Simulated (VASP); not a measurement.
# SiGe in VASP: a series of runs

Runs on SiGe. Level: LDA. Tasks: single point.

Program: VASP 6.6.1. These are calculated values, not measurements. Logs are shortened: lines on timing, memory, paths and dates and some standing lists are left out, and cuts for length are marked.

## 1. The cell of the first run

The cell holds a slab with vacuum, 2 atoms: a = 3.681 Å, b = 3.681 Å, c = 28.000 Å, α = 90.00°, β = 90.00°, γ = 120.00°.

## 2. Single point, LDA

INCAR

```
SYSTEM = SiGe
ALGO = Normal ; DIPOL = 0.5 0.5 0.500
EDIFF = 1E-6 ; ENCUT = 410
GGA_COMPAT = .FALSE. ; IDIPOL = 3
ISIF = 2 ; ISMEAR = 0
LASPH = .TRUE. ; LCHARG = .FALSE.
LDIPOL = .TRUE. ; LREAL = .FALSE.
LWAVE = .FALSE. ; NBANDS = 16
NELM = 120 ; NELMDL = -8
PREC = Accurate ; SIGMA = 0.1
```

KPOINTS

```
k-points
0
G
  12 12 1
  0 0 0
```

POSCAR

```
SiGe
1.0
    3.6810000000      0.0000000000      0.0000000000
   -1.8405000000      3.1878395113      0.0000000000
    0.0000000000      0.0000000000     28.0000000000
Si Ge
1 1
Direct
    0.3333333333      0.6666666667      0.5076607143
    0.6666666667      0.3333333333      0.4923392857
```

Potentials or basis: VASP PAW LDA potentials, release 64 (Si, Ge_d).

Started as:

```console
$ cat potpaw_LDA.64/Si/POTCAR potpaw_LDA.64/Ge_d/POTCAR > POTCAR
$ mpirun -np 1 vasp_std > vasp.out
```

OUTCAR:

```text
SYSTEM = SiGe
   EDIFF = 1E-6
   ENCUT = 410
   ISIF = 2
   ISMEAR = 0
   LASPH = .TRUE.
   LREAL = .FALSE.
   NELM = 120
   NELMDL = -8
   PREC = Accurate

 ion  position               nearest neighbor table
   1  0.333  0.667  0.508-   2 2.17   2 2.17   2 2.17
   2  0.667  0.333  0.492-   1 2.17   1 2.17   1 2.17

  LATTYP: Found a hexagonal cell.
 ALAT       =     3.6810000000
 C/A-ratio  =     7.6066286335

  Lattice vectors:

 A1 = (   3.6810000000,   0.0000000000,   0.0000000000)
 A2 = (  -1.8405000000,   3.1878395113,   0.0000000000)
 A3 = (   0.0000000000,   0.0000000000,  28.0000000000)

Analysis of symmetry for initial positions (statically):
=====================================================================
 Subroutine PRICEL returns:
 Original cell was already a primitive cell.

 Routine SETGRP: Setting up the symmetry group for a
 hexagonal supercell.

 Subroutine GETGRP returns: Found  6 space group operations
 (whereof  6 operations were pure point group operations)
 out of a pool of 24 trial point group operations.

The static configuration has the point symmetry C_3v.

Analysis of symmetry for dynamics (positions and initial velocities):
=====================================================================
 Subroutine PRICEL returns:
 Original cell was already a primitive cell.

 Routine SETGRP: Setting up the symmetry group for a
 hexagonal supercell.

 Subroutine GETGRP returns: Found  6 space group operations
 (whereof  6 operations were pure point group operations)
 out of a pool of 24 trial point group operations.

The dynamic configuration has the point symmetry C_3v.

 Subroutine INISYM returns: Found  6 space group operations
 (whereof  6 operations are pure point group operations),
 and found     1 'primitive' translations

----------------------------------------------------------------------------------------

                                     Primitive cell

  volume of cell :     328.5642

  direct lattice vectors                    reciprocal lattice vectors
     3.681000000  0.000000000  0.000000000     0.271665308  0.156846039  0.000000000
    -1.840500000  3.187839511  0.000000000     0.000000000  0.313692078  0.000000000
     0.000000000  0.000000000 28.000000000     0.000000000  0.000000000  0.035714286

  length of vectors
[... 78 lines left out ...]
   EDIFFG = 0.1E-04   stopping-criterion for IOM
   NSW    =      0    number of steps for IOM
   IBRION =     -1    ionic relax: 0-MD 1-quasi-New 2-CG
   NFREE  =      0    steps in history (QN), initial steepest desc. (CG)
   ISIF   =      2    stress and relaxation
   ISYM   =      2    0-nonsym 1-usesym 2-fastsym
   POTIM  = 0.5000    time-step for ionic-motion
   TEBEG  =    0.0;   TEEND  =   0.0 temperature during run
   PSTRESS=    0.0 pullay stress
   NELECT =      18.0000    total number of electrons
   NUPDOWN=      -1.0000    fix difference up-down
   EMIN   =  10.00;   EMAX   =-10.00  energy-range for DOS
   EFERMI =   0.00;   METHOD = LEGACY
   ISMEAR =     0;   SIGMA  =   0.10  broadening in eV -4-tet -1-fermi 0-gaus
   EFERMI_NEDOS =   21; number of points for ismear=-14 and -15
   IALGO  =     38    algorithm
   IMIX   =      4    mixing-type and parameters
     AMIX     =   0.40;   BMIX     =  1.00
     AMIX_MAG =   1.60;   BMIX_MAG =  1.00
  volume/ion in A,a.u.               =     164.28      1108.63
  Fermi-wavevector in a.u.,A,eV,Ry     =   0.621764  1.174964  5.259883  0.386590
  Thomas-Fermi vector in A             =   1.681383
   LORBIT       =      0    0 simple, 1 ext, 2 COOP (PROOUT), +10 PAW based schemes
   GGA     = CA    functional components
   LHFCALC =     F    Hartree Fock is set to
   AEXX    =    0.0000 exact exchange contribution
   IVDW    =     0    specifies the selected vdW correction
   LEPSILON=     F    determine dielectric tensor
   LRPA    =     F    only Hartree local field effects (RPA)
 non-spin polarized calculation
 Gauss-broadening in eV      SIGMA  =   0.10
  energy-cutoff  :      410.00
  volume of cell :      328.56
 maximum number of plane-waves:      6270
   NGX = 13   NGY = 13   NGZ = 93

 number of electron      17.9999990 magnetization

 dipolmoment           0.000000      0.000000     -0.001648 electrons x Angstroem

 Free energy of the ion-electron system (eV)
  ---------------------------------------------------
  ext. energy  EPLUGINS =         0.00000000
  ---------------------------------------------------
  free energy    TOTEN  =        -9.44705205 eV

  energy without entropy =       -9.44575016  energy(sigma->0) =       -9.44640110

 E-fermi :  -3.3562     XC(G=0):  -1.7093

 val. band max:       -3.3993038456   @ k =   0.3333   0.3333   0.0000
 cond. band min:      -3.3131724451   @ k =   0.3333   0.3333   0.0000
 fundamental gap:      0.0861314005
 Fermi energy:        -3.3562381456

 k-point     1 :       0.0000    0.0000    0.0000
  band No.  band energies     occupation
      1     -27.9686      2.00000
      2     -27.9616      2.00000
      3     -27.9616      2.00000
      4     -27.9133      2.00000
      5     -27.9133      2.00000
      6     -15.8169      2.00000
[... 338 lines left out ...]
      3     -27.9514      2.00000
      4     -27.9151      2.00000
      5     -27.9144      2.00000
      6     -12.5126      2.00000
[... 8 lines left out ...]
     15       4.2103      0.00000
     16       5.1021      0.00000

------------------------ aborting loop because EDIFF is reached ----------------------------------------

 vacuum level on the upper side and lower side of the slab       (xc-potential included)        -0.021         0.004

  FORCE on cell =-STRESS in cart. coord.  units (eV):
  Direction    XX          YY          ZZ          XY          YZ          ZX
  --------------------------------------------------------------------------------------
  -------------------------------------------------------------------------------------
  Total        5.5610063      5.5610063      0.2399638     -0.0000000     -0.0000000     -0.0000000
  in kB       27.1171269     27.1171269      1.1701352     -0.0000000     -0.0000000     -0.0000000
  external PRESSURE =      18.4681297 kB  Pullay stress =       0.0000000 kB

 VOLUME and BASIS-vectors are now :
 -----------------------------------------------------------------------------
  energy-cutoff  :      410.00
  volume of cell :      328.56
      direct lattice vectors                 reciprocal lattice vectors
     3.681000000  0.000000000  0.000000000     0.271665308  0.156846039  0.000000000
    -1.840500000  3.187839511  0.000000000     0.000000000  0.313692078  0.000000000
     0.000000000  0.000000000 28.000000000     0.000000000  0.000000000  0.035714286

 POSITION                                       TOTAL-FORCE (eV/Angst)
 -----------------------------------------------------------------------------------
     -0.00000      2.12523     14.21450         0.000000      0.000000      0.692014
      1.84050      1.06261     13.78550        -0.000000      0.000000     -0.692014
 -----------------------------------------------------------------------------------
    total drift:                               -0.000001      0.000001     -0.000589

  FREE ENERGIE OF THE ION-ELECTRON SYSTEM (eV)
  ---------------------------------------------------
  free  energy   TOTEN  =        -9.4470520514 eV

  energy  without entropy=       -9.4457501564  energy(sigma->0) =       -9.44640110

 vacuum level on the upper side and lower side of the slab         1.240         1.265
```

OSZICAR:

```text
N       E                     dE             d eps       ncg     rms          rms(c)
DAV:   1     0.837566962880E+02    0.83757E+02   -0.75145E+03   744   0.782E+02
DAV:   2    -0.156034330573E+01   -0.85317E+02   -0.83106E+02   760   0.186E+02
DAV:   3    -0.957707348442E+01   -0.80167E+01   -0.79950E+01   832   0.715E+01
[... 18 lines left out ...]
DAV:  22    -0.944703915661E+01   -0.84576E-05   -0.22112E-07   600   0.268E-03    0.101E-03
DAV:  23    -0.944704878383E+01   -0.96272E-05   -0.35084E-07   528   0.284E-03    0.953E-04
DAV:  24    -0.944705061323E+01   -0.18294E-05   -0.31255E-08   608   0.142E-03    0.480E-04
DAV:  25    -0.944705174208E+01   -0.11289E-05   -0.15733E-08   536   0.865E-04    0.881E-05
DAV:  26    -0.944705205137E+01   -0.30929E-06   -0.25563E-09   640   0.452E-04
   1 F= -.94470521E+01 E0= -.94464011E+01  d E =-.130189E-02
```

stdout:

```text
POSCAR found type information on POSCAR SiGe
 POSCAR found :  2 types and       2 ions
 scaLAPACK will be used
 LDA part: xc-table for (Slater(with rela. corr.)+CA(PZ))
 , standard interpolation
 POSCAR, INCAR and KPOINTS ok, starting setup
 FFT: planning ... GRIDC
 FFT: planning ... GRID_SOFT
 FFT: planning ... GRID
 WAVECAR not read
 entering main loop
```

Run time: 1.8 min. Hardware: 1 thread of Intel Xeon 8481C, shared host; peak memory 0.28 GiB.

Results:

```yaml
Free_energy: -9.4471 eV
Largest_force: 0.692 eV/Å
Band_gap_on_the_k_mesh: 0.09 eV
```

Forces in eV/Å, atoms in the order of the input:
```
Si   0.000  0.000  0.692
Ge   0.000  0.000 -0.692
```

Caveat: semilocal functionals underestimate gaps, and a narrow one can read as zero.

## 3. Single point, LDA

This run uses another cell than the first one.

INCAR

```
  ALGO = Normal
  DIPOL = 0.5 0.5 0.500
  EDIFF = 1E-6
  ENCUT = 410
  GGA = CA
  GGA_COMPAT = F
  IDIPOL = 3
  ISIF = 2
  ISMEAR = 0
  LASPH = T
  LCHARG = F
  LDIPOL = T
  LREAL = F
  LWAVE = F
  NBANDS = 16
  NELM = 120
  NELMDL = -8
  PREC = Accurate
  SIGMA = 0.1
```

KPOINTS

```
k-points
0
Gamma
  12 12 1
```

POSCAR

```
SiGe
1.0
    3.7810000000      0.0000000000      0.0000000000
   -1.8905000000      3.2744420517      0.0000000000
    0.0000000000      0.0000000000     28.0000000000
Si Ge
1 1
Direct
    0.3333333333      0.6666666667      0.5025535714
    0.6666666667      0.3333333333      0.4974464286
```

Potentials or basis: VASP PAW LDA potentials, release 64 (Si, Ge_d).

Started as:

```console
$ cat potpaw_LDA.64/Si/POTCAR potpaw_LDA.64/Ge_d/POTCAR > POTCAR
$ mpirun -np 1 vasp_std > vasp.out
```

OUTCAR:

```text
EDIFF = 1E-6
   ENCUT = 410
   GGA = CA
   ISIF = 2
   ISMEAR = 0
   LASPH = T
   LREAL = F
   NELM = 120
   NELMDL = -8
   PREC = Accurate

 ion  position               nearest neighbor table
   1  0.333  0.667  0.503-   2 2.19   2 2.19   2 2.19
   2  0.667  0.333  0.497-   1 2.19   1 2.19   1 2.19

  LATTYP: Found a hexagonal cell.
 ALAT       =     3.7810000000
 C/A-ratio  =     7.4054482941

  Lattice vectors:

 A1 = (   3.7810000000,   0.0000000000,   0.0000000000)
 A2 = (  -1.8905000000,   3.2744420517,   0.0000000000)
 A3 = (   0.0000000000,   0.0000000000,  28.0000000000)

Analysis of symmetry for initial positions (statically):
=====================================================================
 Subroutine PRICEL returns:
 Original cell was already a primitive cell.

 Routine SETGRP: Setting up the symmetry group for a
 hexagonal supercell.

 Subroutine GETGRP returns: Found  6 space group operations
 (whereof  6 operations were pure point group operations)
 out of a pool of 24 trial point group operations.

The static configuration has the point symmetry C_3v.

[... 160 lines left out ...]
 cond. band min:      -3.3705063609   @ k =   0.3333   0.3333   0.0000
 fundamental gap:      0.0807649357
 Fermi energy:        -3.4108888286

 k-point     1 :       0.0000    0.0000    0.0000
  band No.  band energies     occupation
      1     -28.3411      2.00000
      2     -28.3411      2.00000
      3     -28.3282      2.00000
      4     -28.2783      2.00000
      5     -28.2783      2.00000
      6     -15.8697      2.00000
[... 338 lines left out ...]
      3     -28.3138      2.00000
      4     -28.2825      2.00000
      5     -28.2818      2.00000
      6     -12.8048      2.00000
[... 8 lines left out ...]
     15       4.1383      0.00000
     16       4.5591      0.00000

------------------------ aborting loop because EDIFF is reached ----------------------------------------

 vacuum level on the upper side and lower side of the slab       (xc-potential included)        -0.009        -0.007

  FORCE on cell =-STRESS in cart. coord.  units (eV):
  Direction    XX          YY          ZZ          XY          YZ          ZX
  --------------------------------------------------------------------------------------
  -------------------------------------------------------------------------------------
  Total        3.5461542      3.5461542     -0.0173647      0.0000000      0.0000000      0.0000000
  in kB       16.3895178     16.3895178     -0.0802556      0.0000000      0.0000000      0.0000000
  external PRESSURE =      10.8995933 kB  Pullay stress =       0.0000000 kB

 VOLUME and BASIS-vectors are now :
 -----------------------------------------------------------------------------
  energy-cutoff  :      410.00
  volume of cell :      346.66
      direct lattice vectors                 reciprocal lattice vectors
     3.781000000  0.000000000  0.000000000     0.264480296  0.152697770  0.000000000
    -1.890500000  3.274442052  0.000000000     0.000000000  0.305395540  0.000000000
     0.000000000  0.000000000 28.000000000     0.000000000  0.000000000  0.035714286

 POSITION                                       TOTAL-FORCE (eV/Angst)
 -----------------------------------------------------------------------------------
     -0.00000      2.18296     14.07150        -0.000000      0.000000      0.265469
      1.89050      1.09148     13.92850         0.000000     -0.000000     -0.265469
 -----------------------------------------------------------------------------------
    total drift:                                0.000001     -0.000001      0.000055

  FREE ENERGIE OF THE ION-ELECTRON SYSTEM (eV)
  ---------------------------------------------------
  free  energy   TOTEN  =        -9.5544718370 eV

  energy  without entropy=       -9.5531404625  energy(sigma->0) =       -9.55380615

 vacuum level on the upper side and lower side of the slab         1.219         1.221
```

Run time: 1.9 min. Hardware: 1 thread of Intel Xeon (Emerald Rapids), shared host; peak memory 0.33 GiB.

Results:

- Free energy: -9.5545 eV
- Largest force: 0.265 eV/Å
- Band gap on the k mesh: 0.08 eV

Forces on the atoms (eV/Å):
```
Si   0.000  0.000  0.265
Ge   0.000  0.000 -0.265
```

Caveat: semilocal functionals underestimate gaps, and a narrow one can read as zero.
